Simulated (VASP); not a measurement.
# SnSe2 (P-3m1) in VASP: single point with PBE

Aim: the single point of SnSe2 with PBE.

All numbers are computed with VASP 6.6.1; they aren't measurements. Logs are shortened: lines on timing, memory, paths and dates and some standing lists are left out, and cuts for length are marked.

## (1) The cell of the first run

The structure is trigonal, space group P-3m1 (No. 164). Conventional cell: a = 3.811 Å, b = 3.811 Å, c = 6.136 Å, α = 90.00°, β = 90.00°, γ = 120.00°. Within 3.5 Å of Sn (site symmetry -3m) lie 6 Se at 2.68 Å. Se (site symmetry 3m) has 3 Sn at 2.68 Å within 3.5 Å.

## (2) Single point, PBE

Input file INCAR:

```
SYSTEM = SnSe2
  PREC = Accurate
  ENCUT = 500
  EDIFF = 1E-6
  ISMEAR = -1
  SIGMA = 0.01
  LREAL = .False.
  LASPH = .True.
  NELM = 120
  ALGO = Normal
  ISIF = 2
  LWAVE = .False.
  LCHARG = .False.
  GGA = PE
  NBANDS = 20
  GGA_COMPAT = .False.
```

Input file KPOINTS:

```
regular mesh
0
Gamma
  6 6 2
  0 0 0
```

Input file POSCAR:

```
SnSe2
1.0
    3.8110000000      0.0000000000      0.0000000000
   -1.9055000000      3.3004228138      0.0000000000
    0.0000000000      0.0000000000      6.1360000000
Sn Se
1 2
Direct
    0.0000000000      0.0000000000      0.0000000000
    0.3333330000      0.6666670000      0.2490000000
    0.6666670000      0.3333330000      0.7510000000
```

Potentials or basis: VASP PAW PBE potentials, release 64 (Sn_d, Se).

The run is started by

```bash
$ cat potpaw_PBE.64/Sn_d/POTCAR potpaw_PBE.64/Se/POTCAR > POTCAR
$ mpirun -np 1 vasp_std > vasp.out
```

OUTCAR:

```text
SYSTEM = SnSe2
   PREC = Accurate
   ENCUT = 500
   EDIFF = 1E-6
   ISMEAR = -1
   LREAL = .False.
   LASPH = .True.
   NELM = 120
   ISIF = 2
   GGA = PE

 ion  position               nearest neighbor table
   1  0.000  0.000  0.000-   2 2.68   3 2.68   2 2.68   3 2.68   3 2.68   2 2.68
   2  0.333  0.667  0.249-   1 2.68   1 2.68   1 2.68
   3  0.667  0.333  0.751-   1 2.68   1 2.68   1 2.68

  LATTYP: Found a hexagonal cell.
 ALAT       =     3.8110000000
 C/A-ratio  =     1.6100760955

  Lattice vectors:

 A1 = (   3.8110000000,   0.0000000000,   0.0000000000)
 A2 = (  -1.9055000000,   3.3004228138,   0.0000000000)
 A3 = (   0.0000000000,   0.0000000000,   6.1360000000)

Analysis of symmetry for initial positions (statically):
=====================================================================
 Subroutine PRICEL returns:
 Original cell was already a primitive cell.

 Routine SETGRP: Setting up the symmetry group for a
 hexagonal supercell.

 Subroutine GETGRP returns: Found 12 space group operations
 (whereof 12 operations were pure point group operations)
 out of a pool of 24 trial point group operations.

The static configuration has the point symmetry D_3d.

Analysis of symmetry for dynamics (positions and initial velocities):
=====================================================================
 Subroutine PRICEL returns:
 Original cell was already a primitive cell.

 Routine SETGRP: Setting up the symmetry group for a
 hexagonal supercell.

 Subroutine GETGRP returns: Found 12 space group operations
 (whereof 12 operations were pure point group operations)
 out of a pool of 24 trial point group operations.

The dynamic configuration has the point symmetry D_3d.

 Subroutine INISYM returns: Found 12 space group operations
 (whereof 12 operations are pure point group operations),
 and found     1 'primitive' translations

----------------------------------------------------------------------------------------

                                     Primitive cell

  volume of cell :      77.1781

  direct lattice vectors                    reciprocal lattice vectors
     3.811000000  0.000000000  0.000000000     0.262398321  0.151495741  0.000000000
    -1.905500000  3.300422814  0.000000000     0.000000000  0.302991482  0.000000000
     0.000000000  0.000000000  6.136000000     0.000000000  0.000000000  0.162972621

[... 70 lines left out ...]
   LSORBIT =      F    spin-orbit coupling
   LASPH  =      T    aspherical Exc in radial PAW
   ENCUT  =  500.0 eV  36.75 Ry    6.06 a.u.   6.95  6.95 11.19*2*pi/ulx,y,z
   NELM   =    120;   NELMIN=  2; NELMDL= -5     # of ELM steps
   EDIFF  = 0.1E-05   stopping-criterion for ELM
   LREAL  =      F    real-space projection
   EDIFFG = 0.1E-04   stopping-criterion for IOM
   NSW    =      0    number of steps for IOM
   IBRION =     -1    ionic relax: 0-MD 1-quasi-New 2-CG
   NFREE  =      0    steps in history (QN), initial steepest desc. (CG)
   ISIF   =      2    stress and relaxation
   ISYM   =      2    0-nonsym 1-usesym 2-fastsym
   POTIM  = 0.5000    time-step for ionic-motion
   TEBEG  =    0.0;   TEEND  =   0.0 temperature during run
   PSTRESS=    0.0 pullay stress
   NELECT =      26.0000    total number of electrons
   NUPDOWN=      -1.0000    fix difference up-down
   EMIN   =  10.00;   EMAX   =-10.00  energy-range for DOS
   EFERMI =   0.00;   METHOD = LEGACY
   ISMEAR =    -1;   SIGMA  =   0.01  broadening in eV -4-tet -1-fermi 0-gaus
   EFERMI_NEDOS =   21; number of points for ismear=-14 and -15
   IALGO  =     38    algorithm
   IMIX   =      4    mixing-type and parameters
     AMIX     =   0.40;   BMIX     =  1.00
     AMIX_MAG =   1.60;   BMIX_MAG =  1.00
  volume/ion in A,a.u.               =      25.73       173.61
  Fermi-wavevector in a.u.,A,eV,Ry     =   1.139116  2.152617 17.654722  1.297585
  Thomas-Fermi vector in A             =   2.275820
   LORBIT       =      0    0 simple, 1 ext, 2 COOP (PROOUT), +10 PAW based schemes
   GGA     = PE    functional components
   LHFCALC =     F    Hartree Fock is set to
   AEXX    =    0.0000 exact exchange contribution
   IVDW    =     0    specifies the selected vdW correction
   LEPSILON=     F    determine dielectric tensor
   LRPA    =     F    only Hartree local field effects (RPA)
 non-spin polarized calculation
  energy-cutoff  :      500.00
  volume of cell :       77.18
 maximum number of plane-waves:      1968
 NGX is ok and might be reduce to    28

 number of electron      26.0000006 magnetization

 Free energy of the ion-electron system (eV)
  ---------------------------------------------------
  ext. energy  EPLUGINS =         0.00000000
  ---------------------------------------------------
  free energy    TOTEN  =       -11.74510674 eV

  energy without entropy =      -11.74510674  energy(sigma->0) =      -11.74510674

 E-fermi :   4.4230     XC(G=0):  -9.4543

 val. band max:        4.1681229646   @ k =   0.0000   0.0000   0.0000
 cond. band min:       5.0426562755   @ k =   0.5000   0.0000   0.5000
 fundamental gap:      0.8745333109
 Fermi energy:         4.4229597138

 k-point     1 :       0.0000    0.0000    0.0000
  band No.  band energies     occupation
      1     -17.0953      2.00000
      2     -17.0953      2.00000
      3     -17.0577      2.00000
      4     -17.0418      2.00000
      5     -17.0418      2.00000
      6      -9.8284      2.00000
[... 311 lines left out ...]
     19      13.1671      0.00000
     20      13.2459      0.00000

------------------------ aborting loop because EDIFF is reached ----------------------------------------

  FORCE on cell =-STRESS in cart. coord.  units (eV):
  Direction    XX          YY          ZZ          XY          YZ          ZX
  --------------------------------------------------------------------------------------
  -------------------------------------------------------------------------------------
  Total        2.5160367      2.5160367      3.0961320      0.0000000      0.0000000      0.0000000
  in kB       52.2316415     52.2316415     64.2741252      0.0000000      0.0000000      0.0000000
  external PRESSURE =      56.2458027 kB  Pullay stress =       0.0000000 kB

 VOLUME and BASIS-vectors are now :
 -----------------------------------------------------------------------------
  energy-cutoff  :      500.00
  volume of cell :       77.18
      direct lattice vectors                 reciprocal lattice vectors
     3.811000000  0.000000000  0.000000000     0.262398321  0.151495741  0.000000000
    -1.905500000  3.300422814  0.000000000     0.000000000  0.302991482  0.000000000
     0.000000000  0.000000000  6.136000000     0.000000000  0.000000000  0.162972621

 POSITION                                       TOTAL-FORCE (eV/Angst)
 -----------------------------------------------------------------------------------
      0.00000      0.00000      0.00000         0.000000      0.000000      0.000000
     -0.00000      2.20028      1.52786        -0.000000      0.000000      0.801538
      1.90550      1.10014      4.60814         0.000000     -0.000000     -0.801538
 -----------------------------------------------------------------------------------
    total drift:                                0.000000      0.000000      0.000000

  FREE ENERGIE OF THE ION-ELECTRON SYSTEM (eV)
  ---------------------------------------------------
  free  energy   TOTEN  =       -11.7451067391 eV

  energy  without entropy=      -11.7451067391  energy(sigma->0) =      -11.74510674
```

OSZICAR:

```text
N       E                     dE             d eps       ncg     rms          rms(c)
DAV:   1     0.210363217153E+03    0.21036E+03   -0.12026E+04   572   0.146E+03
DAV:   2     0.118592003158E+02   -0.19850E+03   -0.19136E+03   616   0.386E+02
DAV:   3    -0.112404173232E+02   -0.23100E+02   -0.22517E+02   704   0.115E+02
DAV:   4    -0.120036173204E+02   -0.76320E+00   -0.76207E+00   660   0.217E+01
DAV:   5    -0.120202265885E+02   -0.16609E-01   -0.16608E-01   764   0.343E+00    0.523E+00
DAV:   6    -0.117651809756E+02    0.25505E+00   -0.49480E-01   848   0.748E+00    0.338E+00
DAV:   7    -0.117447902014E+02    0.20391E-01   -0.17051E-01   684   0.264E+00    0.102E+00
DAV:   8    -0.117445481633E+02    0.24204E-03   -0.13222E-02   728   0.116E+00    0.292E-01
DAV:   9    -0.117450666951E+02   -0.51853E-03   -0.16013E-03   632   0.304E-01    0.885E-02
DAV:  10    -0.117450735340E+02   -0.68390E-05   -0.11147E-04   756   0.757E-02    0.348E-02
DAV:  11    -0.117451059701E+02   -0.32436E-04   -0.43362E-05   624   0.364E-02    0.661E-03
DAV:  12    -0.117451067391E+02   -0.76898E-06   -0.21917E-06   628   0.108E-02
   1 F= -.11745107E+02 E0= -.11745107E+02  d E =-.773303E-13
```

Run time: 20 s. Hardware: 1 thread of Intel Xeon 8481C, shared host; peak memory 0.19 GiB.

What came out:

```yaml
Free_energy: -11.7451 eV
Pressure: 5.6 GPa
Largest_force: 0.802 eV/Å
Band_gap_on_the_k_mesh: 0.87 eV (least direct gap 1.09 eV)
```

Forces on the atoms (eV/Å):
```
Sn   0.000  0.000  0.000
Se   0.000  0.000  0.802
Se   0.000  0.000 -0.802
```

Caveat: the k points lie up to 0.51 Å⁻¹ apart; spin-orbit coupling is left out, which moves the levels of the heavy elements; this functional lacks dispersion, which binds layers or chains, so the pressure and a relaxed spacing across them are unreliable. A k mesh can miss the band edges.
